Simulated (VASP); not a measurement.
# Cr (Im-3m) in VASP: further runs

Cr is run at these levels: PBEsol; tasks: relaxation of cell and atoms, single point.

Program: VASP 6.6.1. These are calculated values, not measurements. Logs are shortened: lines on timing, memory, paths and dates and some standing lists are left out, and cuts for length are marked.

**1. The cell of the first run**

The structure is cubic, space group Im-3m (No. 229). Conventional cell: a = 2.815 Å, b = 2.815 Å, c = 2.815 Å, α = 90.00°, β = 90.00°, γ = 90.00°. Cr (site symmetry m-3m) has 14 Cr at 2.44 to 2.82 Å within 3.2 Å.

**2. Relaxation of cell and atoms, PBEsol**

Input file INCAR:

```
SYSTEM = Cr
ALGO     = Fast           ! electronic algorithm
EDIFF    = 1E-6           ! SCF threshold, eV
EDIFFG   = -0.01          ! ionic threshold
ENCUT    = 600            ! plane-wave cutoff, eV
GGA      = PS             ! functional
IBRION   = 2              ! ionic algorithm
ISIF     = 3              ! what is computed and relaxed
ISMEAR   = 0              ! smearing method
LASPH    = .True.         ! aspherical terms in the spheres
LCHARG   = .False.        ! write CHGCAR
LREAL    = .False.        ! projectors in reciprocal space
LWAVE    = .False.        ! write WAVECAR
NELM     = 100            ! most SCF steps
NSW      = 80             ! ionic steps
PREC     = Accurate       ! precision mode
SIGMA    = 0.1            ! smearing width, eV
```

Input file KPOINTS:

```
k-points
0
Gamma
  20 20 20
  0 0 0
```

Input file POSCAR:

```
Cr
1.0
   -1.4077349150      1.4077349150      1.4077349150
    1.4077349150     -1.4077349150      1.4077349150
    1.4077349150      1.4077349150     -1.4077349150
Cr
1
Direct
    0.0000000000      0.0000000000      0.0000000000
```

Potentials or basis: VASP PAW PBE potentials, release 64 (Cr_pv).

The run is started by

```bash
$ cat potpaw_PBE.64/Cr_pv/POTCAR > POTCAR
$ mpirun -np 1 vasp_std > vasp.out
```

OUTCAR:

```text
SYSTEM = Cr
   EDIFF = 1E-6
   EDIFFG = -0.01
   ENCUT = 600
   GGA = PS
   IBRION = 2
   ISIF = 3
   ISMEAR = 0
   LASPH = .True.
   LREAL = .False.
   NELM = 100
   NSW = 80
   PREC = Accurate

 ion  position               nearest neighbor table
   1  0.000  0.000  0.000-

  LATTYP: Found a body centered cubic cell.
 ALAT       =     2.8154698300

  Lattice vectors:

 A1 = (  -1.4077349150,   1.4077349150,   1.4077349150)
 A2 = (   1.4077349150,  -1.4077349150,   1.4077349150)
 A3 = (   1.4077349150,   1.4077349150,  -1.4077349150)

Analysis of symmetry for initial positions (statically):
=====================================================================
 Subroutine PRICEL returns:
 Original cell was already a primitive cell.

 Routine SETGRP: Setting up the symmetry group for a
 body centered cubic supercell.

 Subroutine GETGRP returns: Found 48 space group operations
[... 9 lines left out ...]

 Routine SETGRP: Setting up the symmetry group for a
 body centered cubic supercell.

 Subroutine GETGRP returns: Found 48 space group operations
[... 11 lines left out ...]
                                     Primitive cell

  volume of cell :      11.1589

  direct lattice vectors                    reciprocal lattice vectors
    -1.407734915  1.407734915  1.407734915     0.000000000  0.355180506  0.355180506
     1.407734915 -1.407734915  1.407734915     0.355180506  0.000000000  0.355180506
     1.407734915  1.407734915 -1.407734915     0.355180506  0.355180506  0.000000000

  length of vectors
     2.438268396  2.438268396  2.438268396     0.502301089  0.502301089  0.502301089

  position of ions in fractional coordinates (direct lattice)
     0.000000000  0.000000000  0.000000000

  ion indices of the primitive-cell ions
   primitive index   ion index
                 1           1

----------------------------------------------------------------------------------------

 KPOINTS: k-points

Automatic generation of k-mesh.
 Grid dimensions read from file:
 generate k-points for:   20   20   20

 Generating k-lattice:

  Cartesian coordinates                     Fractional coordinates (reciprocal lattice)
     0.000000000  0.017759025  0.017759025     0.050000000  0.000000000  0.000000000
     0.017759025  0.000000000  0.017759025     0.000000000  0.050000000  0.000000000
     0.017759025  0.017759025  0.000000000     0.000000000  0.000000000  0.050000000

  Length of vectors
     0.025115054  0.025115054  0.025115054

  Shift w.r.t. Gamma in fractional coordinates (k-lattice)
     0.000000000  0.000000000  0.000000000

 Subroutine IBZKPT returns following result:
 ===========================================

 Found    256 irreducible k-points:

 Following reciprocal coordinates:
            Coordinates               Weight
  0.000000  0.000000  0.000000      1.000000
  0.050000  0.000000  0.000000     12.000000
  0.100000  0.000000  0.000000     12.000000
  0.150000  0.000000  0.000000     12.000000
  0.200000  0.000000  0.000000     12.000000
  0.250000  0.000000  0.000000     12.000000
[... 16 lines left out ...]
  0.200000  0.100000  0.000000     48.000000
  0.250000  0.100000  0.000000     48.000000
 [... further k-points ...]
   k-points           NKPTS =    256   k-points in BZ     NKDIM =    256   number of bands    NBANDS=     10
   number of dos      NEDOS =    301   number of ions     NIONS =      1
   total plane-waves  NPLWV =   8000
   dimension x,y,z NGX =    20 NGY =   20 NGZ =   20
   dimension x,y,z NGXF=    40 NGYF=   40 NGZF=   40
   ions per type =               1
   NGX,Y,Z   is equivalent  to a cutoff of  13.64, 13.64, 13.64 a.u.
   NGXF,Y,Z  is equivalent  to a cutoff of  27.27, 27.27, 27.27 a.u.
 SYSTEM =  Cr
   PREC   = accura    normal or accurate (medium, high low for compatibility)
   ISTART =      0    job   : 0-new  1-cont  2-samecut
   ICHARG =      2    charge: 1-file 2-atom 10-const
   ISPIN  =      1    spin polarized calculation?
   LNONCOLLINEAR =      F non collinear calculations
   LSORBIT =      F    spin-orbit coupling
   LASPH  =      T    aspherical Exc in radial PAW
   ENCUT  =  600.0 eV  44.10 Ry    6.64 a.u.   4.87  4.87  4.87*2*pi/ulx,y,z
   NELM   =    100;   NELMIN=  2; NELMDL= -5     # of ELM steps
   EDIFF  = 0.1E-05   stopping-criterion for ELM
   LREAL  =      F    real-space projection
   EDIFFG = -.1E-01   stopping-criterion for IOM
   NSW    =     80    number of steps for IOM
   IBRION =      2    ionic relax: 0-MD 1-quasi-New 2-CG
   NFREE  =      1    steps in history (QN), initial steepest desc. (CG)
   ISIF   =      3    stress and relaxation
   ISYM   =      2    0-nonsym 1-usesym 2-fastsym
   POTIM  = 0.5000    time-step for ionic-motion
   TEBEG  =    0.0;   TEEND  =   0.0 temperature during run
   PSTRESS=    0.0 pullay stress
   NELECT =      12.0000    total number of electrons
   NUPDOWN=      -1.0000    fix difference up-down
   EMIN   =  10.00;   EMAX   =-10.00  energy-range for DOS
   EFERMI =   0.00;   METHOD = LEGACY
   ISMEAR =     0;   SIGMA  =   0.10  broadening in eV -4-tet -1-fermi 0-gaus
   EFERMI_NEDOS =   21; number of points for ismear=-14 and -15
   IALGO  =     68    algorithm
   IMIX   =      4    mixing-type and parameters
     AMIX     =   0.40;   BMIX     =  1.00
     AMIX_MAG =   1.60;   BMIX_MAG =  1.00
  volume/ion in A,a.u.               =      11.16        75.30
  Fermi-wavevector in a.u.,A,eV,Ry     =   1.677237  3.169518 38.274863  2.813123
  Thomas-Fermi vector in A             =   2.761538
   LORBIT       =      0    0 simple, 1 ext, 2 COOP (PROOUT), +10 PAW based schemes
   GGA     = PS    functional components
   LHFCALC =     F    Hartree Fock is set to
   AEXX    =    0.0000 exact exchange contribution
   IVDW    =     0    specifies the selected vdW correction
   LEPSILON=     F    determine dielectric tensor
   LRPA    =     F    only Hartree local field effects (RPA)
 conjugate gradient relaxation of ions
 non-spin polarized calculation
 RMM-DIIS sequential band-by-band and
 Gauss-broadening in eV      SIGMA  =   0.10
  energy-cutoff  :      600.00
  volume of cell :       11.16
 maximum number of plane-waves:       386
   NGX =  9   NGY =  9   NGZ =  9

--------------------------------------- Ionic step        1  -------------------------------------------

 number of electron      12.0000007 magnetization

 Free energy of the ion-electron system (eV)
  ---------------------------------------------------
  ext. energy  EPLUGINS =         0.00000000
  ---------------------------------------------------
  free energy    TOTEN  =       -10.24538324 eV

  energy without entropy =      -10.24212206  energy(sigma->0) =      -10.24375265

------------------------ aborting loop because EDIFF is reached ----------------------------------------

  FORCE on cell =-STRESS in cart. coord.  units (eV):
  Direction    XX          YY          ZZ          XY          YZ          ZX
  --------------------------------------------------------------------------------------
  -------------------------------------------------------------------------------------
  Total       -0.0683790     -0.0683790     -0.0683790      0.0000000     -0.0000000     -0.0000000
  in kB       -9.8177161     -9.8177161     -9.8177161      0.0000000     -0.0000000     -0.0000000
  external PRESSURE =      -9.8177161 kB  Pullay stress =       0.0000000 kB

 VOLUME and BASIS-vectors are now :
 -----------------------------------------------------------------------------
  energy-cutoff  :      600.00
  volume of cell :       11.16
      direct lattice vectors                 reciprocal lattice vectors
    -1.407734915  1.407734915  1.407734915     0.000000000  0.355180506  0.355180506
     1.407734915 -1.407734915  1.407734915     0.355180506  0.000000000  0.355180506
     1.407734915  1.407734915 -1.407734915     0.355180506  0.355180506  0.000000000
[... 106 lines left out ...]
 POSITION                                       TOTAL-FORCE (eV/Angst)
 -----------------------------------------------------------------------------------
      0.00000     -0.00000      0.00000         0.000000     -0.000000     -0.000000
 -----------------------------------------------------------------------------------
    total drift:                                0.000000     -0.000000      0.000000

  FREE ENERGIE OF THE ION-ELECTRON SYSTEM (eV)
  ---------------------------------------------------
  free  energy   TOTEN  =       -10.2455096541 eV

  energy  without entropy=      -10.2422659547  energy(sigma->0) =      -10.24388780

--------------------------------------- Ionic step        5  -------------------------------------------

 number of electron      12.0000008 magnetization

 Free energy of the ion-electron system (eV)
  ---------------------------------------------------
  ext. energy  EPLUGINS =         0.00000000
  ---------------------------------------------------
  free energy    TOTEN  =       -10.24551100 eV

  energy without entropy =      -10.24226624  energy(sigma->0) =      -10.24388862

 E-fermi :  11.3948     XC(G=0): -14.0594

 val. band max:       11.3907578196   @ k =   0.1000   0.0500   0.0500
 cond. band min:      11.4134230051   @ k =   0.4500   0.1000  -0.0000
 fundamental gap:      0.0226651855
 Fermi energy:        11.3948106037

 k-point     1 :       0.0000    0.0000    0.0000
  band No.  band energies     occupation
      1     -31.1493      2.00000
      2     -31.1493      2.00000
      3     -31.1493      2.00000
      4       3.3580      2.00000
      5      10.4174      2.00000
      6      10.4174      2.00000
      7      10.4174      2.00000
      8      12.5475      0.00000
      9      12.5475      0.00000
     10      18.4866      0.00000

 k-point     2 :       0.0500    0.0000    0.0000
  band No.  band energies     occupation
      1     -31.1763      2.00000
      2     -31.1575      2.00000
      3     -31.1495      2.00000
      4       3.4723      2.00000
      5      10.3717      2.00000
      6      10.4102      2.00000
      7      10.4963      2.00000
      8      12.4951      0.00000
      9      12.5505      0.00000
     10      18.4865      0.00000
[... 274 lines left out ...]
 k-point    24 :       0.2500    0.1000    0.0000
  band No.  band energies     occupation
      1     -31.8561      2.00000
      2     -31.3758      2.00000
      3     -31.1896      2.00000
      4       6.5977      2.00000
      5       9.3040      2.00000
      6       9.8728      2.00000
      7      12.1630      0.00000
      8      12.8543      0.00000
      9      13.2447      0.00000
     10      18.4861      0.00000

 [... further k-points ...]

------------------------ aborting loop because EDIFF is reached ----------------------------------------

  FORCE on cell =-STRESS in cart. coord.  units (eV):
  Direction    XX          YY          ZZ          XY          YZ          ZX
  --------------------------------------------------------------------------------------
  -------------------------------------------------------------------------------------
  Total       -0.0040805     -0.0040805     -0.0040805      0.0000000      0.0000000      0.0000000
  in kB       -0.5880083     -0.5880083     -0.5880083      0.0000000      0.0000000      0.0000000
  external PRESSURE =      -0.5880083 kB  Pullay stress =       0.0000000 kB

 VOLUME and BASIS-vectors are now :
 -----------------------------------------------------------------------------
  energy-cutoff  :      600.00
  volume of cell :       11.12
      direct lattice vectors                 reciprocal lattice vectors
    -1.406021046  1.406021046  1.406021046     0.000000000  0.355613454  0.355613454
     1.406021046 -1.406021046  1.406021046     0.355613454  0.000000000  0.355613454
     1.406021046  1.406021046 -1.406021046     0.355613454  0.355613454  0.000000000

 POSITION                                       TOTAL-FORCE (eV/Angst)
 -----------------------------------------------------------------------------------
      0.00000     -0.00000      0.00000        -0.000000     -0.000000     -0.000000
 -----------------------------------------------------------------------------------
    total drift:                                0.000000     -0.000000      0.000000

  FREE ENERGIE OF THE ION-ELECTRON SYSTEM (eV)
  ---------------------------------------------------
  free  energy   TOTEN  =       -10.2455109992 eV

  energy  without entropy=      -10.2422662382  energy(sigma->0) =      -10.24388862

 reached required accuracy - stopping structural energy minimisation
```

Wall time 31 s (1 thread of Intel Xeon 6975P-C (Granite Rapids), shared host); peak memory 0.16 GiB.

Results:

| Item | Value |
| --- | --- |
| Free energy | -10.2455 eV |
| Relaxed volume | 11.12 Å³/atom |
| Relaxed cell | a = 2.435 Å, b = 2.435 Å, c = 2.435 Å, α = 109.47°, β = 109.47°, γ = 109.47° |
| Space group after relaxing (to 0.05 Å) | Im-3m (No. 229) |
| Energy gained by relaxing | 0.1 meV/atom |
| Ionic steps | 5 |
| Pressure after relaxing | -0.1 GPa |
| Band gap on the k mesh | zero (band 6 reaches 13.98 eV, above the bottom of band 7 at 10.42 eV) |

The path:
```tsv
step	energy change (eV)	largest force (eV/Å)	pressure (GPa)	volume (Å³)
1	0.0000	0.0000	-0.98	11.16
2	0.0003	0.0000	1.67	11.05
3	-0.0001	0.0000	-0.16	11.12
4	-0.0001	0.0000	0.24	11.11
5	-0.0001	0.0000	-0.06	11.12
```

Final structure:
```cif
data_structure
_symmetry_space_group_name_H-M 'P 1'
_symmetry_Int_Tables_number 1
_cell_length_a 2.4353
_cell_length_b 2.4353
_cell_length_c 2.4353
_cell_angle_alpha 109.471
_cell_angle_beta 109.471
_cell_angle_gamma 109.471
_cell_volume 11.12
loop_
_atom_site_label
_atom_site_type_symbol
_atom_site_fract_x
_atom_site_fract_y
_atom_site_fract_z
_atom_site_occupancy
Cr1 Cr 0.00000 0.00000 0.00000 1
```

Caveat: the PAW data sets were made with another functional, which shifts forces and pressure a little; the run has no spin polarisation. Spin polarisation is off, so any magnetic state and its effect on volume and gap are missing.

**3. Single point, PBEsol**

Input file INCAR:

```
PREC = Accurate
ENCUT = 520
EDIFF = 1E-6
ISMEAR = 0
SIGMA = 0.1
LREAL = F
LASPH = T
NELM = 80
ALGO = Normal
ISIF = 2
LWAVE = F
LCHARG = F
GGA = PS
NBANDS = 12
```

Input file KPOINTS:

```
regular mesh
0
Gamma
  10 10 10
```

Input file POSCAR:

```
Cr
1.0
   -1.4077349231      1.4077349231      1.4077349231
    1.4077349231     -1.4077349231      1.4077349231
    1.4077349231      1.4077349231     -1.4077349231
Cr
1
Direct
    0.0000000000      0.0000000000      0.0000000000
```

Potentials or basis: VASP PAW PBE potentials, release 64 (Cr_pv).

The run is started by

```bash
$ cat potpaw_PBE.64/Cr_pv/POTCAR > POTCAR
$ mpirun -np 1 vasp_std > vasp.out
```

It took 4.6 s on 1 thread of Intel Xeon Platinum 8375C at 2.90GHz (Ice Lake), shared host; peak memory 0.12 GiB.

Results (log left out):

| Item | Value |
| --- | --- |
| Free energy | -10.2350 eV |
| Pressure | -0.4 GPa |
| Band gap on the k mesh | zero (band 6 reaches 13.89 eV, above the bottom of band 7 at 10.35 eV) |

Levels at points of the mesh, in eV from the Fermi level:
```
           k point  band 3  band 4  band 5  band 6  band 7  band 8  band 9  band 10
(0.00, 0.00, 0.00)  -42.59   -8.05   -1.01   -1.01   -1.01    1.11    1.11     7.04
(0.50, 0.00, 0.00)  -42.60   -4.68   -2.64    1.13    1.16    1.47    2.95     7.04
(0.50, 0.50, 0.50)  -43.30   -4.61   -4.61    2.53    2.53    2.53    7.04    10.84
```

Caveat: the PAW data sets were made with another functional, which shifts forces and pressure a little; the run has no spin polarisation. Spin polarisation is off, so any magnetic state and its effect on volume and gap are missing.

**4. Single point, PBEsol, collinear spin, ferromagnetic start**

This run uses another cell than the first one, of 12.42 Å³/atom, 1.113 times its volume.

Input file INCAR:

```
SYSTEM = Cr
  PREC = Accurate
  ENCUT = 520
  EDIFF = 1E-7
  ISMEAR = 0
  SIGMA = 0.1
  LREAL = .False.
  LASPH = .True.
  NELM = 150
  ALGO = Normal
  ISIF = 2
  LWAVE = .False.
  LCHARG = .True.
  ISPIN = 2
  MAGMOM = 3
  LORBIT = 11
  LMAXMIX = 4
  GGA = PS
  LELF = .True.
  LVHAR = .True.
  NBANDS = 16
```

Input file KPOINTS:

```
Automatic mesh
0
Gamma
  8 8 8
  0 0 0
```

Input file POSCAR:

```
Cr
1.0
   -1.4588660070      1.4588660070      1.4588660070
    1.4588660070     -1.4588660070      1.4588660070
    1.4588660070      1.4588660070     -1.4588660070
Cr
1
Direct
    0.0000000000      0.0000000000      0.0000000000
```

The run is started by

```bash
$ cat potpaw_PBE.64/Cr_pv/POTCAR > POTCAR
$ mpirun -np 1 vasp_std > vasp.out
```

Run time: 11 s. Hardware: 1 thread of Intel Xeon Platinum 8375C at 2.90GHz (Ice Lake), shared host; peak memory 0.13 GiB.

Results (log left out):

```
Free energy                                           : -10.1335 eV
Pressure                                              : -24.3 GPa
Band gap on the k mesh                                : zero (filled and empty bands overlap)
Net moment                                            : 0.00 μB per cell
Valence electrons inside the program's atomic spheres : Cr 10.90
```

Levels at points of the mesh, in eV from the Fermi level:
Spin up:
```tsv
k point	band 3	band 4	band 5	band 6	band 7	band 8	band 9	band 10
(0.00, 0.00, 0.00)	-42.54	-7.44	-0.68	-0.68	-0.68	1.16	1.16	7.17
(0.50, 0.00, 0.00)	-42.54	-3.95	-2.07	1.11	1.16	1.45	2.72	7.17
(0.50, 0.50, 0.50)	-43.05	-3.76	-3.76	2.37	2.37	2.37	7.17	10.10
```
Spin down:
```tsv
k point	band 2	band 3	band 4	band 5	band 6	band 7	band 8	band 9	band 10	band 11
(0.00, 0.00, 0.00)	-42.54	-42.54	-7.44	-0.68	-0.68	-0.68	1.16	1.16	7.17	21.90
(0.50, 0.00, 0.00)	-42.77	-42.54	-3.95	-2.07	1.11	1.16	1.45	2.72	7.17	9.23
(0.50, 0.50, 0.50)	-43.05	-43.05	-3.76	-3.76	2.37	2.37	2.37	7.17	10.10	10.10
```

Caveat: the k points lie up to 0.38 Å⁻¹ apart; the starting moments collapsed, and a magnetic state may lie lower; the PAW data sets were made with another functional, which shifts forces and pressure a little.

[end of part 1 of 2]
